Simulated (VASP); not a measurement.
# TmI4 (Im-3m) in VASP: further runs, part 2 of 2

VASP 6.6.1.

## 3. Relaxation of cell and atoms, PBE

File INCAR:

```
PREC     = Accurate       # precision mode
ENCUT    = 500            # plane-wave cutoff, eV
EDIFF    = 1E-7           # SCF threshold, eV
ISMEAR   = 0              # smearing method
SIGMA    = 0.2            # smearing width, eV
LREAL    = False          # projectors in reciprocal space
LASPH    = True           # aspherical terms in the spheres
NELM     = 200            # most SCF steps
ALGO     = Normal         # electronic algorithm
ISIF     = 3              # what is computed and relaxed
LWAVE    = False          # write WAVECAR
LCHARG   = False          # write CHGCAR
GGA      = PE             # functional
IBRION   = 2              # ionic algorithm
NSW      = 36             # ionic steps
EDIFFG   = -0.08          # ionic threshold
GGA_COMPAT= False        
NELMIN   = 4            
LMAXMIX  = 6              # l up to which the mixer works
```

File KPOINTS:

```
regular mesh
0
Gamma
  3 3 3
```

File POSCAR:

```
TmI4
1.0
   -3.6917460300      3.6917460300      3.6917460300
    3.6917460300     -3.6917460300      3.6917460300
    3.6917460300      3.6917460300     -3.6917460300
Tm I
1 4
Direct
    0.0000000000      0.0000000000      0.0000000000
    0.0000000000      0.0000000000      0.5000000000
    0.0000000000      0.5000000000      0.0000000000
    0.5000000000      0.0000000000      0.0000000000
    0.5000000000      0.5000000000      0.5000000000
```

Potentials or basis: VASP PAW PBE potentials, release 64 (Tm_3, I), 4f in core.

Launch:

```console
$ cat potpaw_PBE.64/Tm_3/POTCAR potpaw_PBE.64/I/POTCAR > POTCAR
$ mpirun -np 1 vasp_std > vasp.out
```

OUTCAR:

```text
PREC = Accurate
   ENCUT = 500
   EDIFF = 1E-7
   ISMEAR = 0
   LREAL = False
   LASPH = True
   NELM = 200
   ISIF = 3
   GGA = PE
   IBRION = 2
   NSW = 36
   EDIFFG = -0.08
   NELMIN = 4

 ion  position               nearest neighbor table
   1  0.000  0.000  0.000-   2 3.20   3 3.20   4 3.20   5 3.20   2 3.20   3 3.20   4 3.20   5 3.20

   2  0.000  0.000  0.500-   1 3.20   1 3.20
   3  0.000  0.500  0.000-   1 3.20   1 3.20
   4  0.500  0.000  0.000-   1 3.20   1 3.20
   5  0.500  0.500  0.500-   1 3.20   1 3.20

  LATTYP: Found a body centered cubic cell.
 ALAT       =     7.3834920600

  Lattice vectors:

 A1 = (  -3.6917460300,   3.6917460300,   3.6917460300)
 A2 = (   3.6917460300,  -3.6917460300,   3.6917460300)
 A3 = (   3.6917460300,   3.6917460300,  -3.6917460300)

Analysis of symmetry for initial positions (statically):
=====================================================================
 Subroutine PRICEL returns:
 Original cell was already a primitive cell.

 Routine SETGRP: Setting up the symmetry group for a
 body centered cubic supercell.
[... 204 lines left out ...]

 val. band max:        2.4659707635   @ k =  -0.3333   0.3333   0.3333
 cond. band min:       2.8868778362   @ k =   0.3333   0.0000   0.0000
 fundamental gap:      0.4209070727
 Fermi energy:         2.8612820774

 k-point     1 :       0.0000    0.0000    0.0000
  band No.  band energies     occupation
      1     -24.0927      2.00000
      2     -24.0927      2.00000
      3     -24.0927      2.00000
      4     -10.1204      2.00000
      5      -9.0477      2.00000
      6      -9.0477      2.00000
[... 89 lines left out ...]
     21       5.0914      0.00000
     22       6.1842      0.00000

------------------------ aborting loop because EDIFF is reached ----------------------------------------

  FORCE on cell =-STRESS in cart. coord.  units (eV):
  Direction    XX          YY          ZZ          XY          YZ          ZX
  --------------------------------------------------------------------------------------
  -------------------------------------------------------------------------------------
  Total       -0.0476325     -0.0476325     -0.0476325      0.0000000     -0.0000000      0.0000000
  in kB       -0.3735866     -0.3735866     -0.3735866      0.0000000     -0.0000000      0.0000000
  external PRESSURE =      -0.3735866 kB  Pullay stress =       0.0000000 kB

 VOLUME and BASIS-vectors are now :
 -----------------------------------------------------------------------------
  energy-cutoff  :      500.00
  volume of cell :      204.28
      direct lattice vectors                 reciprocal lattice vectors
    -3.710116107  3.710116107  3.710116107     0.000000000  0.134766672  0.134766672
     3.710116107 -3.710116107  3.710116107     0.134766672  0.000000000  0.134766672
     3.710116107  3.710116107 -3.710116107     0.134766672  0.134766672  0.000000000

 POSITION                                       TOTAL-FORCE (eV/Angst)
 -----------------------------------------------------------------------------------
      3.71012      3.71012      3.71012        -0.000000     -0.000000     -0.000000
      5.56517     -1.85506      1.85506         0.000000     -0.000000     -0.000000
      1.85506      5.56517      1.85506        -0.000000      0.000000      0.000000
     -1.85506      1.85506      1.85506        -0.000000      0.000000     -0.000000
      1.85506      1.85506      1.85506         0.000000      0.000000      0.000000
 -----------------------------------------------------------------------------------
    total drift:                               -0.000000      0.000000     -0.000000

  FREE ENERGIE OF THE ION-ELECTRON SYSTEM (eV)
  ---------------------------------------------------
  free  energy   TOTEN  =       -14.0501522507 eV

  energy  without entropy=      -13.9804455667  energy(sigma->0) =      -14.01529891

 reached required accuracy - stopping structural energy minimisation
```

OSZICAR:

```text
N       E                     dE             d eps       ncg     rms          rms(c)
DAV:   1     0.293496197979E+03    0.29350E+03   -0.13862E+04   176   0.135E+03
DAV:   2     0.212078891471E+02   -0.27229E+03   -0.26721E+03   260   0.360E+02
DAV:   3    -0.120582596278E+02   -0.33266E+02   -0.32798E+02   218   0.888E+01
[... 18 lines left out ...]
DAV:   5    -0.140501410276E+02    0.12855E-03   -0.43678E-04   258   0.165E-01    0.727E-02
DAV:   6    -0.140501508913E+02   -0.98637E-05   -0.36820E-05   238   0.357E-02    0.125E-02
DAV:   7    -0.140501511992E+02   -0.30789E-06   -0.18811E-06   248   0.102E-02    0.698E-03
DAV:   8    -0.140501522299E+02   -0.10307E-05   -0.71381E-07   242   0.490E-03    0.171E-03
DAV:   9    -0.140501522507E+02   -0.20764E-07   -0.19076E-07   166   0.289E-03
   2 F= -.14050152E+02 E0= -.14015299E+02  d E =-.344528E-02
```

CONTCAR:

```text
TmI4
   1.00000000000000
    -3.7101161073835383    3.7101161073835383    3.7101161073835383
     3.7101161073835383   -3.7101161073835383    3.7101161073835383
     3.7101161073835383    3.7101161073835383   -3.7101161073835383
  Tm              I
     1     4
Direct
     1.0000000000000000    1.0000000000000000    1.0000000000000000
     0.0000000000000000    1.0000000000000000    0.5000000000000000
     1.0000000000000000    0.5000000000000000    1.0000000000000000
     0.5000000000000000    0.0000000000000000    0.0000000000000000
     0.5000000000000000    0.5000000000000000    0.5000000000000000

  0.00000000E+00  0.00000000E+00  0.00000000E+00
  0.00000000E+00  0.00000000E+00  0.00000000E+00
  0.00000000E+00  0.00000000E+00  0.00000000E+00
  0.00000000E+00  0.00000000E+00  0.00000000E+00
  0.00000000E+00  0.00000000E+00  0.00000000E+00
```

It took 33 s on 1 thread of AMD EPYC 9R45 (Zen 5), shared host; peak memory 0.3 GiB.

Results:

```yaml
Free_energy: -14.0502 eV
Relaxed_volume: 40.86 Å³/atom
Relaxed_cell: a = 6.426 Å, b = 6.426 Å, c = 6.426 Å, α = 109.47°, β = 109.47°, γ = 109.47°
Space_group_after_relaxing_to_0.1_Å: Im-3m (No. 229)
Energy_gained_by_relaxing: 0.7 meV/atom
Ionic_steps: 2
Pressure_after_relaxing: 0.0 GPa
Band_gap_on_the_k_mesh: zero (an odd number of electrons rules out a gap without spin polarisation)
```

The path:
```csv
step,energy change (eV),largest force (eV/Å),pressure (GPa),volume (Å³)
1,0.0000,0.0000,0.41,201.26
2,-0.0034,0.0000,-0.04,204.28
```

Final structure:
```
CELL_PARAMETERS angstrom
-3.71012 3.71012 3.71012
3.71012 -3.71012 3.71012
3.71012 3.71012 -3.71012
ATOMIC_POSITIONS crystal
Tm 0.00000 0.00000 0.00000
I 0.00000 0.00000 0.50000
I 0.00000 0.50000 0.00000
I 0.50000 0.00000 0.00000
I 0.50000 0.50000 0.50000
```

Caveat: the k points lie up to 0.40 Å⁻¹ apart in the final cell, too coarse for converged energies and pressures of a metal; spin-orbit coupling is left out, which moves the levels of the heavy elements; the 4f electrons are frozen in the core, so they carry no moment and show no levels; an odd number of electrons without spin polarisation forces a metal; a magnetic or distorted state may lie lower; the run has no spin polarisation. Spin polarisation is off, so any magnetic state and its effect on volume and gap are missing.

The gap in the log of VASP goes by the Fermi energy; the results here count the filled bands.